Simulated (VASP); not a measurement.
# AlN (Cmc2_1) in VASP: further runs, part 2 of 2

VASP 6.6.1.

**3. Single point, PBEsol (strained cell)**

File INCAR:

```
SYSTEM = AlN
ALGO = Normal
EDIFF = 1E-6
ENCUT = 600
GGA = PS
GGA_COMPAT = .False.
ISIF = 2
ISMEAR = 0
LASPH = .True.
LCHARG = .False.
LREAL = .False.
LWAVE = .False.
NBANDS = 16
NELM = 120
PREC = Accurate
SIGMA = 0.02
```

File KPOINTS:

```
k-points
0
Gamma
  8 8 4
  0 0 0
```

File POSCAR:

```
AlN
1.0
    3.1447209502      0.0000000000      0.0000000000
   -1.5723604751      2.6867988984      0.0000000000
    0.0000000000      0.0000000000      4.9728201814
Al N
2 2
Direct
    0.3329378287      0.6658756574     -0.0004876218
    0.6670621713      0.3341243426      0.4995123782
    0.3319914120      0.6639828240      0.3824876218
    0.6680085880      0.3360171760      0.8824876218
```

Potentials or basis: VASP PAW PBE potentials, release 64 (Al, N).

On the command line:

```bash
$ cat potpaw_PBE.64/Al/POTCAR potpaw_PBE.64/N/POTCAR > POTCAR
$ mpirun -np 1 vasp_std > vasp.out
```

OUTCAR:

```text
SYSTEM = AlN
   EDIFF = 1E-6
   ENCUT = 600
   GGA = PS
   ISIF = 2
   ISMEAR = 0
   LASPH = .True.
   LREAL = .False.
   NELM = 120
   PREC = Accurate

 ion  position               nearest neighbor table
   1  0.333  0.666  1.000-   4 1.89   4 1.90   4 1.90   3 1.90   2 3.07   2 3.07   2 3.07   2 3.07
                             2 3.07   2 3.07
   2  0.667  0.334  0.500-   3 1.89   3 1.90   3 1.90   4 1.90   1 3.07   1 3.07   1 3.07   1 3.07
                             1 3.07   1 3.07
   3  0.332  0.664  0.382-   2 1.89   2 1.90   2 1.90   1 1.90
   4  0.668  0.336  0.882-   1 1.89   1 1.90   1 1.90   2 1.90

  Warning from LATTYP: Monoclinic adjustment (A1->A3, A2->A1, A3->A2)!
  LATTYP: Found a base centered orthorhombic cell.
 ALAT       =     3.1447209502
 B/A-ratio  =     1.7087677673
 C/A-ratio  =     1.5813231953

  Lattice vectors:

 A1 = (   1.5723604751,  -2.6867988984,   0.0000000000)
 A2 = (   1.5723604751,   2.6867988984,   0.0000000000)
 A3 = (   0.0000000000,   0.0000000000,   4.9728201814)

Analysis of symmetry for initial positions (statically):
=====================================================================
[... 175 lines left out ...]
  free energy    TOTEN  =       -31.31170474 eV

  energy without entropy =      -31.31170474  energy(sigma->0) =      -31.31170474

 E-fermi :   6.1858     XC(G=0): -11.0818

 val. band max:        6.0451281760   @ k =   0.0000   0.0000   0.0000
 cond. band min:      10.0905536931   @ k =   0.0000   0.0000   0.0000
 fundamental gap:      4.0454255171
 Fermi energy:         6.1858361364

 k-point     1 :       0.0000    0.0000    0.0000
  band No.  band energies     occupation
      1      -9.1256      2.00000
      2      -6.9364      2.00000
      3      -0.0002      2.00000
      4       5.0485      2.00000
      5       5.1701      2.00000
      6       5.7354      2.00000
[... 433 lines left out ...]
      3       1.2072      2.00000
      4       2.7091      2.00000
      5       3.3134      2.00000
      6       4.5906      2.00000
[... 8 lines left out ...]
     15      18.2251      0.00000
     16      19.2043      0.00000

 [... further k-points ...]
[... 5 lines left out ...]
  --------------------------------------------------------------------------------------
  -------------------------------------------------------------------------------------
  Total       -0.8361833      0.0074204     -0.0338903      0.0000000      0.0000000      0.0000000
  in kB      -31.8854128      0.2829566     -1.2923085      0.0000000      0.0000000      0.0000000
  external PRESSURE =     -10.9649216 kB  Pullay stress =       0.0000000 kB

 VOLUME and BASIS-vectors are now :
 -----------------------------------------------------------------------------
  energy-cutoff  :      600.00
  volume of cell :       42.02
      direct lattice vectors                 reciprocal lattice vectors
     3.144720950  0.000000000  0.000000000     0.317993239  0.186095059  0.000000000
    -1.572360475  2.686798898  0.000000000     0.000000000  0.372190118  0.000000000
     0.000000000  0.000000000  4.972820181     0.000000000  0.000000000  0.201093135

 POSITION                                       TOTAL-FORCE (eV/Angst)
 -----------------------------------------------------------------------------------
     -0.00000      1.78907      4.97040         0.000000     -0.000777     -0.000638
      1.57236      0.89772      2.48399         0.000000      0.000777     -0.000638
      0.00000      1.78399      1.90204         0.000000     -0.000433      0.000638
      1.57236      0.90281      4.38845         0.000000      0.000433      0.000638
 -----------------------------------------------------------------------------------
    total drift:                               -0.000000     -0.000000      0.000131

  FREE ENERGIE OF THE ION-ELECTRON SYSTEM (eV)
  ---------------------------------------------------
  free  energy   TOTEN  =       -31.3117047386 eV

  energy  without entropy=      -31.3117047386  energy(sigma->0) =      -31.31170474
```

OSZICAR:

```text
N       E                     dE             d eps       ncg     rms          rms(c)
DAV:   1     0.453528611300E+02    0.45353E+02   -0.77417E+03  2016   0.993E+02
DAV:   2    -0.318234910381E+02   -0.77176E+02   -0.70402E+02  2848   0.206E+02
DAV:   3    -0.357155137494E+02   -0.38920E+01   -0.38776E+01  2552   0.479E+01
DAV:   4    -0.357403219424E+02   -0.24808E-01   -0.24806E-01  2464   0.416E+00
DAV:   5    -0.357406419913E+02   -0.32005E-03   -0.32005E-03  2632   0.467E-01    0.117E+01
DAV:   6    -0.313586990133E+02    0.43819E+01   -0.95156E+00  2488   0.234E+01    0.413E+00
DAV:   7    -0.313491812023E+02    0.95178E-02   -0.64984E-01  2168   0.567E+00    0.286E+00
DAV:   8    -0.313163688717E+02    0.32812E-01   -0.73022E-02  2392   0.243E+00    0.590E-01
DAV:   9    -0.313114191601E+02    0.49497E-02   -0.12413E-02  2696   0.870E-01    0.249E-01
DAV:  10    -0.313117945607E+02   -0.37540E-03   -0.15619E-03  2256   0.256E-01    0.156E-01
DAV:  11    -0.313117052600E+02    0.89301E-04   -0.14885E-04  2448   0.932E-02    0.334E-02
DAV:  12    -0.313117047386E+02    0.52144E-06   -0.69395E-06  2480   0.223E-02
   1 F= -.31311705E+02 E0= -.31311705E+02  d E =-.140610E-25
```

stdout:

```text
POSCAR found type information on POSCAR AlN
 POSCAR found :  2 types and       4 ions
 scaLAPACK will be used
 -----------------------------------------------------------------------------
|                                                                             |
|                                                                             |
|     You enforced a specific xc type in the INCAR file but a different       |
|     I HOPE YOU KNOW WHAT YOU ARE DOING!                                     |
|                                                                             |
 -----------------------------------------------------------------------------

 LDA part: xc-table for (Slater+PW92), standard interpolation
 POSCAR, INCAR and KPOINTS ok, starting setup
 FFT: planning ... GRIDC
 FFT: planning ... GRID_SOFT
 FFT: planning ... GRID
 WAVECAR not read
 entering main loop
```

It took 88 s on 1 thread of Intel Xeon 8259CL, shared host; peak memory 0.2 GiB.

Results:

```yaml
Free_energy: -31.3117 eV
Pressure: -1.1 GPa
Band_gap_on_the_k_mesh: 4.05 eV
```

Levels at points of the mesh, in eV from the valence-band top:
```tsv
k point	band 5	band 6	band 7	band 8	band 9	band 10	band 11	band 12
(0.00, 0.00, 0.00)	-0.88	-0.31	-0.22	0.00	4.05	6.43	10.46	10.77
(0.50, 0.00, 0.00)	-3.41	-2.11	-1.84	-0.69	5.65	5.70	8.04	10.07
(0.00, 0.50, 0.00)	-3.37	-2.27	-1.79	-0.81	5.48	5.61	7.90	10.14
(0.00, 0.00, 0.50)	-0.66	-0.66	-0.56	-0.56	6.28	6.28	10.15	10.15
(0.50, 0.00, 0.50)	-1.48	-1.48	-1.39	-1.39	5.15	5.15	9.09	9.09
(0.00, 0.50, 0.50)	-1.63	-1.63	-1.39	-1.39	5.12	5.12	9.01	9.01
```

Caveat: the cell differs from its parent crystal (strained cell); the PAW data sets were made with another functional, which shifts forces and pressure a little.

**4. Single point, PBEsol (strained cell)**

File INCAR:

```
PREC = Accurate
ENCUT = 600
EDIFF = 1E-6
ISMEAR = 0
SIGMA = 0.02
LREAL = False
LASPH = True
NELM = 120
ALGO = Normal
ISIF = 2
LWAVE = False
LCHARG = False
GGA = PS
NBANDS = 16
GGA_COMPAT = False
```

File KPOINTS:

```
Automatic mesh
0
Gamma
  8 8 4
```

File POSCAR:

```
AlN
1.0
    3.1447209502      0.0000000000      0.0000000000
   -1.5723604751      2.6885462401      0.0000000000
    0.0000000000      0.0000000000      4.9732567124
Al N
2 2
Direct
    0.3329462202      0.6658924403     -0.0005041722
    0.6670537798      0.3341075597      0.4994958278
    0.3320688662      0.6641377323      0.3825041722
    0.6679311338      0.3358622677      0.8825041722
```

On the command line:

```bash
$ cat potpaw_PBE.64/Al/POTCAR potpaw_PBE.64/N/POTCAR > POTCAR
$ mpirun -np 1 vasp_std > vasp.out
```

It took 89 s on 1 thread of Intel Xeon 8259CL, shared host; peak memory 0.19 GiB.

It converged, with:

```
Free energy            : -31.3117 eV
Pressure               : -1.2 GPa
Band gap on the k mesh : 4.04 eV
```

Stress tensor (GPa, compression positive):
```
-3.29  0.00  0.00
 0.00 -0.22  0.00
 0.00  0.00 -0.22
```

Levels at points of the mesh, in eV from the valence-band top:
```
           k point  band 6  band 7  band 8  band 9  band 10  band 11
(0.00, 0.00, 0.00)   -0.31   -0.23    0.00    4.04     6.42    10.45
(0.50, 0.00, 0.00)   -2.12   -1.84   -0.70    5.65     5.70     8.03
(0.00, 0.50, 0.00)   -2.27   -1.79   -0.81    5.48     5.61     7.90
(0.00, 0.00, 0.50)   -0.66   -0.56   -0.56    6.27     6.27    10.14
(0.50, 0.00, 0.50)   -1.49   -1.39   -1.39    5.15     5.15     9.09
(0.00, 0.50, 0.50)   -1.62   -1.39   -1.39    5.12     5.12     9.01
```

Caveat: the cell differs from its parent crystal (strained cell); the PAW data sets were made with another functional, which shifts forces and pressure a little.

**5. Summary**

| cell | gap on the mesh (eV) | pressure (GPa) |
| --- | --- | --- |
| a = 3.145, b = 3.116, c = 4.971 Å, angles 90.0, 90.0, 120.3°, 4 atoms, atomic positions A | 4.03 | -1.2 |
| a = 3.145, b = 3.113, c = 4.973 Å, angles 90.0, 90.0, 120.3°, 4 atoms, atomic positions B | 4.05 | -1.1 |
| a = 3.145, b = 3.115, c = 4.973 Å, angles 90.0, 90.0, 120.3°, 4 atoms, atomic positions B | 4.04 | -1.2 |

Alike in all rows: task single point; level PBEsol; potentials or basis VASP PAW PBE potentials, release 64 (Al, N); no spin polarisation; k mesh 8 × 8 × 4; cutoff (eV) 600; smearing gaussian 0.02 eV.

Caveats: the PAW data sets were made with another functional, which shifts forces and pressure a little.

Absolute energies hang on the potentials; compare differences alone.
